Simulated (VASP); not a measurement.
Input of a VASP 6.6.1 run:

The input INCAR:

```
SYSTEM = TiH2
PREC = Accurate
ENCUT = 520
EDIFF = 1E-6
ISMEAR = 0
SIGMA = 0.1
LREAL = .FALSE.
LASPH = .TRUE.
NELM = 100
ALGO = Normal
ISIF = 2
LWAVE = .FALSE.
LCHARG = .TRUE.
GGA = PS
LELF = .TRUE.
LVHAR = .TRUE.
NBANDS = 14
```

Contents of KPOINTS:

```
regular mesh
0
G
  18 18 18
  0 0 0
```

The input POSCAR:

```
TiH2
1.0
   -1.5994807233      1.5994807233      2.1014716524
    1.5994807233     -1.5994807233      2.1014716524
    1.5994807233      1.5994807233     -2.1014716524
Ti H
1 2
Direct
    0.0000000000      0.0000000000      0.0000000000
    0.7500000000      0.2500000000      0.5000000000
    0.2500000000      0.7500000000      0.5000000000
```

Potentials or basis: VASP PAW PBE potentials, release 64 (Ti_sv, H).

The run is started by

```console
$ cat potpaw_PBE.64/Ti_sv/POTCAR potpaw_PBE.64/H/POTCAR > POTCAR
$ mpirun -np 1 vasp_std > vasp.out
```

Question: Estimate the band gap on the k mesh.

Answer: Zero (bands 7 and 8 overlap by 0.68 eV).

Question: Estimate the pressure.

Answer: -4.1 GPa.

Caveat: the cell stands under tension; the PAW data sets were made with another functional, which shifts forces and pressure a little.

Time and hardware: the PBEsol single point behind this (3 atoms in its input) needed 52 s (wall time) on one MPI rank of Intel Xeon Platinum 8559C (Emerald Rapids). The host was shared with other jobs.
